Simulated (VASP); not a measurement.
# Cd15S16 (a cell with a defect) in VASP: single point with PBE

Aim: the single point of Cd15S16 (a cell with a defect) with PBE.

Everything below comes from runs of VASP 6.6.1. Logs are shortened: lines on timing, memory, paths and dates and some standing lists are left out, and cuts for length are marked.

**1. The cell of the first run**

The cell holds a defect, 31 atoms: a = 8.328 Å, b = 8.328 Å, c = 13.535 Å, α = 90.00°, β = 90.00°, γ = 120.00°.

**2. Single point, PBE**

The input, INCAR:

```
SYSTEM = Cd15S16
PREC = Accurate
ENCUT = 400
EDIFF = 1E-6
ISMEAR = -1
SIGMA = 0.01
LREAL = Auto
LASPH = .TRUE.
NELM = 120
ALGO = Normal
ISIF = 2
LWAVE = .FALSE.
LCHARG = .FALSE.
GGA = PE
NBANDS = 159
NELECT = 278.0
GGA_COMPAT = .FALSE.
```

The input, KPOINTS:

```
Automatic mesh
0
G
  1 1 1
  0 0 0
```

The input, POSCAR:

```
Cd15S16
1.0
    8.3277842500     -0.0000000600      0.0000000000
   -4.1638920700      7.2120727400      0.0000000000
    0.0000000000      0.0000000000     13.5350132800
Cd S
15 16
Direct
    0.6476941090      0.3238243877      0.4891524569
    0.1652124017      0.3339837377      0.0088964819
    0.3328363747      0.1663889236      0.7511905448
    0.1755468794      0.3238320098      0.4893641301
    0.3185172107      0.6592235257      0.2413966601
    0.1652057732      0.8311800541      0.0088982550
    0.3311281489      0.6655462574      0.7463960907
    0.1755844329      0.8516938517      0.4893537866
    0.8404480563      0.1810361733      0.2413419871
    0.6675025025      0.3337329124      0.0091647490
    0.8336421078      0.1682372175      0.7465171841
    0.8403848063      0.6592839842      0.2413444252
    0.6662018195      0.8330792349      0.0000635389
    0.8336412284      0.6653436845      0.7465175535
    0.6663389794      0.8331316470      0.4911617641
    0.3328055577      0.1663940539      0.4094471786
    0.1728086953      0.3268757950      0.1896900983
    0.3326552164      0.1663035112      0.9352230203
    0.1670475182      0.3321211663      0.6785177680
    0.3316922337      0.6658206584      0.4315063369
    0.1727318971      0.8458028961      0.1896927581
    0.3315844081      0.6657750404      0.9312851594
    0.1670369435      0.8348801000      0.6785091976
    0.8336329821      0.1677388864      0.4314365918
    0.6536058169      0.3267345081      0.1899880663
    0.8333377142      0.1677874161      0.9314067699
    0.6642352464      0.3320837332      0.6783533795
    0.8336490664      0.6658317550      0.4314430935
    0.6664012572      0.8331632606      0.1830819039
    0.8333324155      0.6655072991      0.9314061050
    0.6663007257      0.8331216637      0.6797446600
```

Potentials or basis: VASP PAW PBE potentials, release 64 (Cd, S).

Launch:

```
> cat potpaw_PBE.64/Cd/POTCAR potpaw_PBE.64/S/POTCAR > POTCAR
> mpirun -np 1 vasp_gam > vasp.out
```

OUTCAR:

```text
SYSTEM = Cd15S16
   PREC = Accurate
   ENCUT = 400
   EDIFF = 1E-6
   ISMEAR = -1
   LREAL = Auto
   LASPH = .TRUE.
   NELM = 120
   ISIF = 2
   GGA = PE
   NELECT = 278.0

 ion  position               nearest neighbor table
   1  0.648  0.324  0.489-  16 2.51  27 2.56  28 2.59  24 2.59
   2  0.165  0.334  0.009-  17 2.45  26 2.61  22 2.61  18 2.61
   3  0.333  0.166  0.751-  18 2.49  23 2.59  19 2.59  27 2.59
   4  0.176  0.324  0.489-  16 2.51  19 2.56  24 2.59  20 2.59
   5  0.319  0.659  0.241-  17 2.50  21 2.50  20 2.57  29 2.63
   6  0.165  0.831  0.009-  21 2.45  30 2.61  22 2.61  18 2.61
   7  0.331  0.666  0.746-  22 2.50  19 2.57  23 2.57  31 2.58
   8  0.176  0.852  0.489-  16 2.51  23 2.56  28 2.59  20 2.59
   9  0.840  0.181  0.241-  17 2.50  25 2.50  24 2.57  29 2.63
  10  0.668  0.334  0.009-  25 2.45  30 2.61  26 2.61  18 2.61
  11  0.834  0.168  0.747-  26 2.50  27 2.57  19 2.57  31 2.58
  12  0.840  0.659  0.241-  21 2.50  25 2.50  28 2.57  29 2.63
  13  0.666  0.833  0.000-  29 2.48  30 2.59  22 2.59  26 2.59
  14  0.834  0.665  0.747-  30 2.50  27 2.57  23 2.57  31 2.58
  15  0.666  0.833  0.491-  20 2.54  28 2.54  24 2.55  31 2.55
  16  0.333  0.166  0.409-   8 2.51   4 2.51   1 2.51
  17  0.173  0.327  0.190-   2 2.45   9 2.50   5 2.50
  18  0.333  0.166  0.935-   3 2.49  10 2.61   2 2.61   6 2.61
  19  0.167  0.332  0.679-   4 2.56   7 2.57  11 2.57   3 2.59
  20  0.332  0.666  0.432-  15 2.54   5 2.57   8 2.59   4 2.59
  21  0.173  0.846  0.190-   6 2.45  12 2.50   5 2.50
  22  0.332  0.666  0.931-   7 2.50  13 2.59   6 2.61   2 2.61
  23  0.167  0.835  0.679-   8 2.56   7 2.57  14 2.57   3 2.59
  24  0.834  0.168  0.431-  15 2.55   9 2.57   1 2.59   4 2.59
  25  0.654  0.327  0.190-  10 2.45   9 2.50  12 2.50
  26  0.833  0.168  0.931-  11 2.50  13 2.59   2 2.61  10 2.61
  27  0.664  0.332  0.678-   1 2.56  11 2.57  14 2.57   3 2.59
  28  0.834  0.666  0.431-  15 2.54  12 2.57   1 2.59   8 2.59
  29  0.666  0.833  0.183-  13 2.48  12 2.63   9 2.63   5 2.63
  30  0.833  0.666  0.931-  14 2.50  13 2.59   6 2.61  10 2.61
  31  0.666  0.833  0.680-  15 2.55   7 2.58  11 2.58  14 2.58

  LATTYP: Found a hexagonal cell.
 ALAT       =     8.3277842500
 C/A-ratio  =     1.6252838539

  Lattice vectors:

 A1 = (   8.3277842500,  -0.0000000600,   0.0000000000)
 A2 = (  -4.1638920700,   7.2120727400,   0.0000000000)
 A3 = (   0.0000000000,   0.0000000000,  13.5350132800)

Analysis of symmetry for initial positions (statically):
=====================================================================
 Subroutine PRICEL returns:
 Original cell was already a primitive cell.

 Routine SETGRP: Setting up the symmetry group for a
 hexagonal supercell.

 Subroutine GETGRP returns: Found  1 space group operations
 (whereof  1 operations were pure point group operations)
 out of a pool of 24 trial point group operations.

The static configuration has the point symmetry C_1 .

Analysis of symmetry for dynamics (positions and initial velocities):
=====================================================================
 Subroutine PRICEL returns:
 Original cell was already a primitive cell.

 Routine SETGRP: Setting up the symmetry group for a
 hexagonal supercell.

 Subroutine GETGRP returns: Found  1 space group operations
 (whereof  1 operations were pure point group operations)
 out of a pool of 24 trial point group operations.

The dynamic configuration has the point symmetry C_1 .

 Subroutine INISYM returns: Found  1 space group operations
 (whereof  1 operations are pure point group operations),
 and found     1 'primitive' translations

----------------------------------------------------------------------------------------

                                     Primitive cell

  volume of cell :     812.9208

  direct lattice vectors                    reciprocal lattice vectors
     8.327784250 -0.000000060  0.000000000     0.120079961  0.069328196  0.000000000
    -4.163892070  7.212072740  0.000000000     0.000000001  0.138656395  0.000000000
     0.000000000  0.000000000 13.535013280     0.000000000  0.000000000  0.073882454

  length of vectors
     8.327784250  8.327784242 13.535013280     0.138656395  0.138656395  0.073882454

  position of ions in fractional coordinates (direct lattice)
     0.647694109  0.323824388  0.489152457
     0.165212402  0.333983738  0.008896482
     0.332836375  0.166388924  0.751190545
     0.175546879  0.323832010  0.489364130
     0.318517211  0.659223526  0.241396660
     0.165205773  0.831180054  0.008898255
[... 23 lines left out ...]
     0.833332416  0.665507299  0.931406105
     0.666300726  0.833121664  0.679744660

  ion indices of the primitive-cell ions
   primitive index   ion index
                 1           1
                 2           2
                 3           3
                 4           4
                 5           5
                 6           6
[... 23 lines left out ...]
                30          30
                31          31

----------------------------------------------------------------------------------------

 KPOINTS: Automatic mesh

Automatic generation of k-mesh.
 Grid dimensions read from file:
 generate k-points for:    1    1    1

 Generating k-lattice:

  Cartesian coordinates                     Fractional coordinates (reciprocal lattice)
     0.120079961  0.069328196  0.000000000     1.000000000  0.000000000  0.000000000
     0.000000001  0.138656395  0.000000000     0.000000000  1.000000000  0.000000000
     0.000000000  0.000000000  0.073882454     0.000000000  0.000000000  1.000000000

  Length of vectors
     0.138656395  0.138656395  0.073882454

  Shift w.r.t. Gamma in fractional coordinates (k-lattice)
     0.000000000  0.000000000  0.000000000

 Subroutine IBZKPT returns following result:
 ===========================================

 Found      1 irreducible k-points:

 Following reciprocal coordinates:
            Coordinates               Weight
  0.000000  0.000000  0.000000      1.000000
   k-points           NKPTS =      1   k-points in BZ     NKDIM =      1   number of bands    NBANDS=    159
   number of dos      NEDOS =    301   number of ions     NIONS =     31
   total plane-waves  NPLWV = 262440
   dimension x,y,z NGX =    54 NGY =   54 NGZ =   90
   dimension x,y,z NGXF=   108 NGYF=  108 NGZF=  180
   ions per type =              15  16
   NGX,Y,Z   is equivalent  to a cutoff of  10.78, 10.78, 11.05 a.u.
   NGXF,Y,Z  is equivalent  to a cutoff of  21.56, 21.56, 22.11 a.u.
 SYSTEM =  Cd15S16
   PREC   = accura    normal or accurate (medium, high low for compatibility)
   ISTART =      0    job   : 0-new  1-cont  2-samecut
   ICHARG =      2    charge: 1-file 2-atom 10-const
   ISPIN  =      1    spin polarized calculation?
   LNONCOLLINEAR =      F non collinear calculations
   LSORBIT =      F    spin-orbit coupling
   LASPH  =      T    aspherical Exc in radial PAW
   ENCUT  =  400.0 eV  29.40 Ry    5.42 a.u.  13.58 13.58 22.07*2*pi/ulx,y,z
   NELM   =    120;   NELMIN=  2; NELMDL= -5     # of ELM steps
   EDIFF  = 0.1E-05   stopping-criterion for ELM
   LREAL  =      T    real-space projection
   EDIFFG = 0.1E-04   stopping-criterion for IOM
   NSW    =      0    number of steps for IOM
   IBRION =     -1    ionic relax: 0-MD 1-quasi-New 2-CG
   NFREE  =      0    steps in history (QN), initial steepest desc. (CG)
   ISIF   =      2    stress and relaxation
   ISYM   =      2    0-nonsym 1-usesym 2-fastsym
   POTIM  = 0.5000    time-step for ionic-motion
   TEBEG  =    0.0;   TEEND  =   0.0 temperature during run
   PSTRESS=    0.0 pullay stress
   NELECT =     278.0000    total number of electrons
   NUPDOWN=      -1.0000    fix difference up-down
   EMIN   =  10.00;   EMAX   =-10.00  energy-range for DOS
   EFERMI =   0.00;   METHOD = LEGACY
   ISMEAR =    -1;   SIGMA  =   0.01  broadening in eV -4-tet -1-fermi 0-gaus
   EFERMI_NEDOS =   21; number of points for ismear=-14 and -15
   IALGO  =     38    algorithm
   IMIX   =      4    mixing-type and parameters
     AMIX     =   0.40;   BMIX     =  1.00
     AMIX_MAG =   1.60;   BMIX_MAG =  1.00
  volume/ion in A,a.u.               =      26.22       176.96
  Fermi-wavevector in a.u.,A,eV,Ry     =   1.144828  2.163412 17.832228  1.310632
  Thomas-Fermi vector in A             =   2.281519
   LORBIT       =      0    0 simple, 1 ext, 2 COOP (PROOUT), +10 PAW based schemes
   GGA     = PE    functional components
   LHFCALC =     F    Hartree Fock is set to
   AEXX    =    0.0000 exact exchange contribution
   IVDW    =     0    specifies the selected vdW correction
   LEPSILON=     F    determine dielectric tensor
   LRPA    =     F    only Hartree local field effects (RPA)
 non-spin polarized calculation
  energy-cutoff  :      400.00
  volume of cell :      812.92
 maximum number of plane-waves:      7370
 NGX is ok and might be reduce to    54
   NGX = 27   NGY = 27   NGZ = 45

 number of electron     277.9999989 magnetization

 Free energy of the ion-electron system (eV)
  ---------------------------------------------------
  ext. energy  EPLUGINS =         0.00000000
  ---------------------------------------------------
  free energy    TOTEN  =       -84.84973799 eV

  energy without entropy =      -84.84973799  energy(sigma->0) =      -84.84973799

 E-fermi :   1.7242     XC(G=0):  -8.8733

 val. band max:        1.4370203898   @ k =   0.0000   0.0000   0.0000
 cond. band min:       2.2260816035   @ k =   0.0000   0.0000   0.0000
 fundamental gap:      0.7890612137
 Fermi energy:         1.7241602941

 k-point     1 :       0.0000    0.0000    0.0000
  band No.  band energies     occupation
      1     -11.2014      2.00000
      2     -10.9552      2.00000
      3     -10.8764      2.00000
      4     -10.8590      2.00000
      5     -10.8586      2.00000
      6     -10.7736      2.00000
[... 143 lines left out ...]
    150       4.7144      0.00000
    151       4.7162      0.00000
 [bands above 151 left out]

------------------------ aborting loop because EDIFF is reached ----------------------------------------

  FORCE on cell =-STRESS in cart. coord.  units (eV):
  Direction    XX          YY          ZZ          XY          YZ          ZX
  --------------------------------------------------------------------------------------
  -------------------------------------------------------------------------------------
  Total       27.5904673     27.5912773     15.5132295     -0.0017977      0.0011857      0.0009114
  in kB       54.3777697     54.3793661     30.5748652     -0.0035431      0.0023368      0.0017963
  external PRESSURE =      46.4440004 kB  Pullay stress =       0.0000000 kB

 VOLUME and BASIS-vectors are now :
 -----------------------------------------------------------------------------
  energy-cutoff  :      400.00
  volume of cell :      812.92
      direct lattice vectors                 reciprocal lattice vectors
     8.327784250 -0.000000060  0.000000000     0.120079961  0.069328196  0.000000000
    -4.163892070  7.212072740  0.000000000     0.000000001  0.138656395  0.000000000
     0.000000000  0.000000000 13.535013280     0.000000000  0.000000000  0.073882454

 POSITION                                       TOTAL-FORCE (eV/Angst)
 -----------------------------------------------------------------------------------
      4.04549      2.33545      6.62069        -0.000997     -0.000993      0.001930
     -0.01482      2.40872      0.12041        -0.004792      0.003271     -0.009487
      2.07896      1.20001     10.16737         0.000774      0.000643     -0.007766
      0.11351      2.33550      6.62355         0.000077      0.000233      0.001120
     -0.09239      4.75437      3.26731         0.003328      0.002462     -0.005632
     -2.08515      5.99453      0.12044         0.000363     -0.005578     -0.009504
[... 23 lines left out ...]
      4.16871      4.79969     12.60659         0.003526     -0.001889      0.004080
      2.07978      6.00853      9.20035        -0.000189     -0.000152     -0.000505
 -----------------------------------------------------------------------------------
    total drift:                               -0.002614     -0.000378     -0.004503

  FREE ENERGIE OF THE ION-ELECTRON SYSTEM (eV)
  ---------------------------------------------------
  free  energy   TOTEN  =       -84.8497379856 eV

  energy  without entropy=      -84.8497379856  energy(sigma->0) =      -84.84973799
```

Wall time 1.9 min (1 thread of Intel Xeon 8481C, shared host); peak memory 0.54 GiB.

What came out:

```yaml
Free_energy: -84.8497 eV
Largest_force: 0.058 eV/Å
```

Forces on the atoms (eV/Å):
```
Cd  -0.001 -0.001  0.002
Cd  -0.005  0.003 -0.009
Cd   0.001  0.001 -0.008
Cd   0.000  0.000  0.001
Cd   0.003  0.002 -0.006
Cd   0.000 -0.006 -0.010
Cd   0.000  0.000 -0.004
Cd   0.000  0.000  0.001
Cd   0.000 -0.003 -0.005
Cd   0.003  0.002 -0.010
Cd   0.001  0.000 -0.005
Cd  -0.003  0.001 -0.005
Cd  -0.002 -0.001 -0.010
Cd   0.000  0.000 -0.005
Cd   0.001  0.001  0.003
S    0.000  0.000 -0.053
S    0.045 -0.027  0.025
S    0.001  0.000  0.009
S   -0.001  0.001 -0.005
S   -0.006 -0.003  0.005
S    0.000  0.053  0.025
S   -0.003 -0.002  0.004
S    0.000 -0.001 -0.005
S    0.000  0.006  0.005
S   -0.045 -0.026  0.025
S    0.000  0.004  0.004
S    0.001  0.001 -0.004
S    0.005 -0.003  0.005
S    0.000  0.000  0.023
S    0.004 -0.002  0.004
S    0.000  0.000 -0.001
```

Levels at points of the mesh, in eV from the Fermi level:
```tsv
k point	band 136	band 137	band 138	band 139	band 140	band 141	band 142	band 143
(0.00, 0.00, 0.00)	-0.84	-0.66	-0.29	-0.29	0.50	1.90	2.11	2.43
```

Caveat: the k points lie up to 0.87 Å⁻¹ apart, too coarse for converged energies, forces and pressures; the cell carries a net charge on a neutralising background, which shifts energy and pressure; the cell is charged against a uniform background, so pressure and absolute levels hang on convention.
